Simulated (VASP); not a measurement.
# NiO in VASP: further runs

Runs on NiO. Level: PBE. Tasks: single point.

All numbers are computed with VASP 6.6.1; they aren't measurements. Logs are shortened: lines on timing, memory, paths and dates and some standing lists are left out, and cuts for length are marked.

## Step 1: The cell of the first run

Symmetry: Fm-3m, No. 225, cubic system. The conventional cell has a = 4.238 Å, b = 4.238 Å, c = 4.238 Å, α = 90.00°, β = 90.00°, γ = 90.00°. Within 2.8 Å of Ni (site symmetry m-3m) lie 6 O at 2.12 Å. Within 2.8 Å of O (site symmetry m-3m) lie 6 Ni at 2.12 Å.

## Step 2: Single point, PBE, collinear spin, ferromagnetic start (9.51 Å³/atom)

INCAR

```
SYSTEM = NiO
  PREC = Accurate
  ENCUT = 520
  EDIFF = 1E-6
  ISMEAR = -1
  SIGMA = 0.03
  LREAL = .FALSE.
  LASPH = .TRUE.
  NELM = 150
  ALGO = Normal
  ISIF = 2
  LWAVE = .FALSE.
  LCHARG = .TRUE.
  ISPIN = 2
  MAGMOM = 1.5 0
  LORBIT = 11
  LMAXMIX = 4
  GGA = PE
  LELF = .TRUE.
  LVHAR = .TRUE.
  NBANDS = 19
```

KPOINTS

```
Automatic mesh
0
G
  17 17 17
  0 0 0
```

POSCAR

```
NiO
1.0
    0.0000000000      2.1188303928      2.1188303928
    2.1188303928      0.0000000000      2.1188303928
    2.1188303928      2.1188303928      0.0000000000
Ni O
1 1
Direct
    0.0000000000      0.0000000000      0.0000000000
    0.5000000000      0.5000000000      0.5000000000
```

Potentials or basis: VASP PAW PBE potentials, release 64 (Ni, O).

On the command line:

```sh
$ cat potpaw_PBE.64/Ni/POTCAR potpaw_PBE.64/O/POTCAR > POTCAR
$ mpirun -np 1 vasp_std > vasp.out
```

OUTCAR:

```text
SYSTEM = NiO
   PREC = Accurate
   ENCUT = 520
   EDIFF = 1E-6
   ISMEAR = -1
   LREAL = .FALSE.
   LASPH = .TRUE.
   NELM = 150
   ISIF = 2
   ISPIN = 2
   LORBIT = 11
   GGA = PE

 ion  position               nearest neighbor table
   1  0.000  0.000  0.000-   2 2.12   2 2.12   2 2.12   2 2.12   2 2.12   2 2.12
   2  0.500  0.500  0.500-   1 2.12   1 2.12   1 2.12   1 2.12   1 2.12   1 2.12

  LATTYP: Found a face centered cubic cell.
 ALAT       =     4.2376607856

  Lattice vectors:

 A1 = (   0.0000000000,   2.1188303928,   2.1188303928)
 A2 = (   2.1188303928,   0.0000000000,   2.1188303928)
 A3 = (   2.1188303928,   2.1188303928,   0.0000000000)

Analysis of symmetry for initial positions (statically):
=====================================================================
 Subroutine PRICEL returns:
 Original cell was already a primitive cell.

 Routine SETGRP: Setting up the symmetry group for a
 face centered cubic supercell.

 Subroutine GETGRP returns: Found 48 space group operations
 (whereof 48 operations were pure point group operations)
 out of a pool of 48 trial point group operations.

The static configuration has the point symmetry O_h .

Analysis of symmetry for dynamics (positions and initial velocities):
=====================================================================
 Subroutine PRICEL returns:
 Original cell was already a primitive cell.

 Routine SETGRP: Setting up the symmetry group for a
 face centered cubic supercell.

 Subroutine GETGRP returns: Found 48 space group operations
 (whereof 48 operations were pure point group operations)
 out of a pool of 48 trial point group operations.

The dynamic configuration has the point symmetry O_h .

Analysis of structural, dynamic, and magnetic symmetry:
=====================================================================
 Subroutine PRICEL returns:
 Original cell was already a primitive cell.

 Routine SETGRP: Setting up the symmetry group for a
 face centered cubic supercell.

 Subroutine GETGRP returns: Found 48 space group operations
 (whereof 48 operations were pure point group operations)
 out of a pool of 48 trial point group operations.

The overall configuration has the point symmetry O_h .

 Subroutine INISYM returns: Found 48 space group operations
 (whereof 48 operations are pure point group operations),
 and found     1 'primitive' translations

----------------------------------------------------------------------------------------

                                     Primitive cell

  volume of cell :      19.0247

  direct lattice vectors                    reciprocal lattice vectors
     0.000000000  2.118830393  2.118830393    -0.235979247  0.235979247  0.235979247
     2.118830393  0.000000000  2.118830393     0.235979247 -0.235979247  0.235979247
     2.118830393  2.118830393  0.000000000     0.235979247  0.235979247 -0.235979247

  length of vectors
     2.996478678  2.996478678  2.996478678     0.408728045  0.408728045  0.408728045

  position of ions in fractional coordinates (direct lattice)
     0.000000000  0.000000000  0.000000000
     0.500000000  0.500000000  0.500000000

  ion indices of the primitive-cell ions
   primitive index   ion index
                 1           1
                 2           2

----------------------------------------------------------------------------------------

 KPOINTS: Automatic mesh

Automatic generation of k-mesh.
 Grid dimensions read from file:
 generate k-points for:   17   17   17

 Generating k-lattice:

  Cartesian coordinates                     Fractional coordinates (reciprocal lattice)
    -0.013881132  0.013881132  0.013881132     0.058823529  0.000000000  0.000000000
     0.013881132 -0.013881132  0.013881132     0.000000000  0.058823529  0.000000000
     0.013881132  0.013881132 -0.013881132     0.000000000  0.000000000  0.058823529

  Length of vectors
     0.024042826  0.024042826  0.024042826

  Shift w.r.t. Gamma in fractional coordinates (k-lattice)
     0.000000000  0.000000000  0.000000000

 Subroutine IBZKPT returns following result:
 ===========================================

 Found    165 irreducible k-points:

 Following reciprocal coordinates:
            Coordinates               Weight
  0.000000  0.000000  0.000000      1.000000
  0.058824  0.000000  0.000000      8.000000
  0.117647  0.000000  0.000000      8.000000
  0.176471  0.000000  0.000000      8.000000
  0.235294  0.000000  0.000000      8.000000
  0.294118  0.000000  0.000000      8.000000
[... 16 lines left out ...]
 -0.176471  0.058824  0.000000     24.000000
 -0.117647  0.058824  0.000000     24.000000
 [... further k-points ...]
   k-points           NKPTS =    165   k-points in BZ     NKDIM =    165   number of bands    NBANDS=     19
   number of dos      NEDOS =    301   number of ions     NIONS =      2
   total plane-waves  NPLWV =  13824
   dimension x,y,z NGX =    24 NGY =   24 NGZ =   24
   dimension x,y,z NGXF=    48 NGYF=   48 NGZF=   48
   ions per type =               1   1
   NGX,Y,Z   is equivalent  to a cutoff of  13.32, 13.32, 13.32 a.u.
   NGXF,Y,Z  is equivalent  to a cutoff of  26.63, 26.63, 26.63 a.u.
 SYSTEM =  NiO
   PREC   = accura    normal or accurate (medium, high low for compatibility)
   ISTART =      0    job   : 0-new  1-cont  2-samecut
   ICHARG =      2    charge: 1-file 2-atom 10-const
   ISPIN  =      2    spin polarized calculation?
   LNONCOLLINEAR =      F non collinear calculations
   LSORBIT =      F    spin-orbit coupling
   LASPH  =      T    aspherical Exc in radial PAW
   ENCUT  =  520.0 eV  38.22 Ry    6.18 a.u.   5.57  5.57  5.57*2*pi/ulx,y,z
   NELM   =    150;   NELMIN=  2; NELMDL= -5     # of ELM steps
   EDIFF  = 0.1E-05   stopping-criterion for ELM
   LREAL  =      F    real-space projection
   EDIFFG = 0.1E-04   stopping-criterion for IOM
   NSW    =      0    number of steps for IOM
   IBRION =     -1    ionic relax: 0-MD 1-quasi-New 2-CG
   NFREE  =      0    steps in history (QN), initial steepest desc. (CG)
   ISIF   =      2    stress and relaxation
   ISYM   =      2    0-nonsym 1-usesym 2-fastsym
   POTIM  = 0.5000    time-step for ionic-motion
   TEBEG  =    0.0;   TEEND  =   0.0 temperature during run
   PSTRESS=    0.0 pullay stress
   NELECT =      16.0000    total number of electrons
   NUPDOWN=      -1.0000    fix difference up-down
   EMIN   =  10.00;   EMAX   =-10.00  energy-range for DOS
   EFERMI =   0.00;   METHOD = LEGACY
   ISMEAR =    -1;   SIGMA  =   0.03  broadening in eV -4-tet -1-fermi 0-gaus
   EFERMI_NEDOS =   21; number of points for ismear=-14 and -15
   IALGO  =     38    algorithm
   IMIX   =      4    mixing-type and parameters
     AMIX     =   0.40;   BMIX     =  1.00
     AMIX_MAG =   1.60;   BMIX_MAG =  1.00
  volume/ion in A,a.u.               =       9.51        64.19
  Fermi-wavevector in a.u.,A,eV,Ry     =   1.545285  2.920166 32.489436  2.387906
  Thomas-Fermi vector in A             =   2.650686
   LORBIT       =     11    0 simple, 1 ext, 2 COOP (PROOUT), +10 PAW based schemes
   GGA     = PE    functional components
   LHFCALC =     F    Hartree Fock is set to
   AEXX    =    0.0000 exact exchange contribution
   IVDW    =     0    specifies the selected vdW correction
   LEPSILON=     F    determine dielectric tensor
   LRPA    =     F    only Hartree local field effects (RPA)
 spin polarized calculation
  energy-cutoff  :      520.00
  volume of cell :       19.02
 maximum number of plane-waves:       532
   NGX = 11   NGY = 11   NGZ = 11

 number of electron      16.0000016 magnetization       1.8086256

 Free energy of the ion-electron system (eV)
  ---------------------------------------------------
  ext. energy  EPLUGINS =         0.00000000
  ---------------------------------------------------
  free energy    TOTEN  =       -11.47816923 eV

  energy without entropy =      -11.47469194  energy(sigma->0) =      -11.47643058

 E-fermi :   7.2541     XC(G=0): -12.4257

 val. band max:        7.2536625025   @ k =   0.4118   0.0588   0.0000
 cond. band min:       7.2683168915   @ k =  -0.2941   0.1176   0.0000
 fundamental gap:      0.0146543890
 Fermi energy:         7.2540605784

 spin component 1

 k-point     1 :       0.0000    0.0000    0.0000
  band No.  band energies     occupation
      1     -12.6837      1.00000
      2       4.1469      1.00000
      3       4.1469      1.00000
      4       4.4644      1.00000
      5       4.4644      1.00000
      6       4.4644      1.00000
[... 11 lines left out ...]
     18      32.6423      0.00000
     19      32.6424      0.00000

 k-point     2 :       0.0588    0.0000    0.0000
  band No.  band energies     occupation
      1     -12.6472      1.00000
      2       3.7810      1.00000
      3       3.7811      1.00000
      4       4.0258      1.00000
      5       4.6227      1.00000
      6       4.6227      1.00000
[... 11 lines left out ...]
     18      33.2313      0.00000
     19      33.2314      0.00000

 k-point     3 :       0.1176    0.0000    0.0000
  band No.  band energies     occupation
      1     -12.5406      1.00000
      2       3.2821      1.00000
      3       3.3068      1.00000
      4       3.3068      1.00000
      5       4.7006      1.00000
      6       4.7006      1.00000
[... 11 lines left out ...]
     18      34.5302      0.00000
     19      34.5302      0.00000

 k-point     4 :       0.1765    0.0000    0.0000
  band No.  band energies     occupation
      1     -12.3736      1.00000
      2       2.4386      1.00000
      3       2.8640      1.00000
      4       2.8641      1.00000
      5       4.8002      1.00000
      6       4.8002      1.00000
[... 407 lines left out ...]
     18      36.8345      0.00000
     19      37.9040      0.00000

 k-point    23 :      -0.1765    0.0588    0.0000
  band No.  band energies     occupation
      1     -12.2809      1.00000
      2       2.0016      1.00000
      3       2.5585      1.00000
      4       2.9873      1.00000
      5       4.7498      1.00000
      6       4.8502      1.00000
[... 11 lines left out ...]
     18      35.8185      0.00000
     19      37.0937      0.00000

 k-point    24 :      -0.1176    0.0588    0.0000
  band No.  band energies     occupation
      1     -12.4615      1.00000
      2       2.7207      1.00000
      3       2.9393      1.00000
      4       3.5217      1.00000
      5       4.5800      1.00000
      6       4.7691      1.00000
[... 11 lines left out ...]
     18      34.4168      0.00000
     19      35.8101      0.00000

 [... further k-points ...]

 spin component 2

 k-point     1 :       0.0000    0.0000    0.0000
  band No.  band energies     occupation
      1     -12.2239      1.00000
      2       4.9915      1.00000
      3       4.9915      1.00000
      4       4.9915      1.00000
      5       5.5197      1.00000
      6       5.5200      1.00000
[... 11 lines left out ...]
     18      33.2461      0.00000
     19      33.2463      0.00000

 k-point     2 :       0.0588    0.0000    0.0000
  band No.  band energies     occupation
      1     -12.1862      1.00000
      2       4.5824      1.00000
      3       4.8034      1.00000
      4       4.8034      1.00000
      5       5.5846      1.00000
      6       5.5847      1.00000
[... 11 lines left out ...]
     18      33.8277      0.00000
     19      33.8280      0.00000

 k-point     3 :       0.1176    0.0000    0.0000
  band No.  band energies     occupation
      1     -12.0762      1.00000
      2       3.8042      1.00000
      3       4.4265      1.00000
      4       4.4266      1.00000
      5       5.6904      1.00000
      6       5.6905      1.00000
[... 11 lines left out ...]
     18      35.1222      0.00000
     19      35.1223      0.00000

 k-point     4 :       0.1765    0.0000    0.0000
  band No.  band energies     occupation
      1     -11.9035      1.00000
      2       2.9246      1.00000
      3       4.0193      1.00000
      4       4.0194      1.00000
      5       5.8089      1.00000
      6       5.8090      1.00000
[... 407 lines left out ...]
     18      37.3509      0.00000
     19      38.5025      0.00000

 k-point    23 :      -0.1765    0.0588    0.0000
  band No.  band energies     occupation
      1     -11.8074      1.00000
      2       2.5522      1.00000
      3       3.7958      1.00000
      4       3.8890      1.00000
      5       5.7503      1.00000
      6       6.0035      1.00000
[... 11 lines left out ...]
     18      36.3801      0.00000
     19      37.7154      0.00000

 k-point    24 :      -0.1176    0.0588    0.0000
  band No.  band energies     occupation
      1     -11.9944      1.00000
      2       3.3687      1.00000
      3       4.1770      1.00000
      4       4.2659      1.00000
      5       5.6333      1.00000
      6       5.8919      1.00000
[... 11 lines left out ...]
     18      34.9918      0.00000
     19      36.4206      0.00000

 [... further k-points ...]
[... 5 lines left out ...]
  --------------------------------------------------------------------------------------
  -------------------------------------------------------------------------------------
  Total       -0.3364201     -0.3364201     -0.3364201      0.0000000      0.0000000     -0.0000000
  in kB      -28.3317832    -28.3317832    -28.3317832      0.0000000      0.0000000     -0.0000000
  external PRESSURE =     -28.3317832 kB  Pullay stress =       0.0000000 kB

 VOLUME and BASIS-vectors are now :
 -----------------------------------------------------------------------------
  energy-cutoff  :      520.00
  volume of cell :       19.02
      direct lattice vectors                 reciprocal lattice vectors
     0.000000000  2.118830393  2.118830393    -0.235979247  0.235979247  0.235979247
     2.118830393  0.000000000  2.118830393     0.235979247 -0.235979247  0.235979247
     2.118830393  2.118830393  0.000000000     0.235979247  0.235979247 -0.235979247

 POSITION                                       TOTAL-FORCE (eV/Angst)
 -----------------------------------------------------------------------------------
      0.00000      0.00000      0.00000        -0.000000     -0.000000     -0.000000
      2.11883      2.11883      2.11883         0.000000      0.000000      0.000000
 -----------------------------------------------------------------------------------
    total drift:                                0.000000     -0.000000     -0.000000

  FREE ENERGIE OF THE ION-ELECTRON SYSTEM (eV)
  ---------------------------------------------------
  free  energy   TOTEN  =       -11.4781692262 eV

  energy  without entropy=      -11.4746919408  energy(sigma->0) =      -11.47643058

 total charge

# of ion       s       p       d       tot
------------------------------------------
    1        0.319   0.373   8.215   8.906
    2        1.556   3.403   0.000   4.960
--------------------------------------------------
tot          1.875   3.776   8.215  13.866

 magnetization (x)

# of ion       s       p       d       tot
------------------------------------------
    1        0.011   0.014   1.457   1.482
    2        0.027   0.253   0.000   0.280
--------------------------------------------------
tot          0.038   0.268   1.457   1.762
```

Wall time 45 s (1 thread of Intel Xeon 6975P-C (Granite Rapids), shared host); peak memory 0.21 GiB.

What came out:

```
Free energy                                           : -11.4782 eV
Pressure                                              : -2.8 GPa
Net moment                                            : 1.81 μB per cell
Site moments                                          : Ni +1.48; O +0.28 μB
Valence electrons inside the program's atomic spheres : Ni 8.91; O 4.96
```

Levels at points of the mesh, in eV from the Fermi level:
Spin up:
| k point | band 5 | band 6 | band 7 | band 8 | band 9 | band 10 | band 11 | band 12 | band 13 | band 14 |
| --- | --- | --- | --- | --- | --- | --- | --- | --- | --- | --- |
| (0.00, 0.00, 0.00) | -2.79 | -2.79 | -2.57 | -2.57 | -2.57 | 1.32 | 17.74 | 18.61 | 18.61 | 18.61 |
Spin down:
```csv
k point,band 5,band 6,band 7,band 8,band 9,band 10
"(0.00, 0.00, 0.00)",-1.73,-1.73,-1.73,-0.49,-0.49,1.68
```

Caveat: a cell with one magnetic atom can't hold antiferromagnetic order, which such compounds often take; semilocal functionals often make such compounds metallic where correlation or magnetic order opens a gap, which also shifts bond lengths. With open d or f shells a metallic result of PBE can be an artefact of self-interaction; +U or a hybrid may open a gap.

## Step 3: Single point, PBE, collinear spin, ferromagnetic start (9.70 Å³/atom)

This run uses another cell than the first one, of 9.70 Å³/atom.

INCAR

```
PREC     = Accurate       # precision mode
ENCUT    = 520            # plane-wave cutoff, eV
EDIFF    = 1E-6           # SCF threshold, eV
ISMEAR   = -1             # smearing method
SIGMA    = 0.03           # smearing width, eV
LREAL    = False          # projectors in reciprocal space
LASPH    = True           # aspherical terms in the spheres
NELM     = 150            # most SCF steps
ALGO     = Normal         # electronic algorithm
ISIF     = 2              # what is computed and relaxed
LWAVE    = False          # write WAVECAR
LCHARG   = False          # write CHGCAR
ISPIN    = 2              # spin polarisation
MAGMOM   = 1.5 0          # initial moments
LORBIT   = 11             # projections on sites
LMAXMIX  = 4              # l up to which the mixer works
GGA      = PE             # functional
NBANDS   = 19             # bands
```

KPOINTS

```
Automatic mesh
0
Gamma
  17 17 17
```

POSCAR

```
NiO
1.0
    0.0000000000      2.1323264917      2.1323264917
    2.1323264917      0.0000000000      2.1323264917
    2.1323264917      2.1323264917      0.0000000000
Ni O
1 1
Direct
    0.0000000000      0.0000000000      0.0000000000
    0.5000000000      0.5000000000      0.5000000000
```

Potentials or basis: VASP PAW PBE potentials, release 64 (Ni, O).

On the command line:

```sh
$ cat potpaw_PBE.64/Ni/POTCAR potpaw_PBE.64/O/POTCAR > POTCAR
$ mpirun -np 1 vasp_std > vasp.out
```

Run time: 44 s. Hardware: 1 thread of Intel Xeon 6975P-C (Granite Rapids), shared host; peak memory 0.22 GiB.

It converged, with:

```
Free energy                                           : -11.4688 eV
Pressure                                              : -5.7 GPa
Net moment                                            : 1.85 μB per cell
Site moments                                          : Ni +1.51; O +0.29 μB
Valence electrons inside the program's atomic spheres : Ni 8.87; O 4.95
```

Levels at points of the mesh, in eV from the Fermi level:
Spin up:
```
           k point  band 7  band 8  band 9  band 10  band 11  band 12
(0.00, 0.00, 0.00)   -2.53   -2.53   -2.53     1.25    17.70    18.49
```
Spin down:
```tsv
k point	band 4	band 5	band 6	band 7	band 8	band 9	band 10	band 11
(0.00, 0.00, 0.00)	-2.14	-1.68	-1.68	-1.68	-0.42	-0.42	1.61	17.63
```

Caveat: the cell stands under tension; a cell with one magnetic atom can't hold antiferromagnetic order, which such compounds often take; semilocal functionals often make such compounds metallic where correlation or magnetic order opens a gap, which also shifts bond lengths.

[end of part 1 of 2]
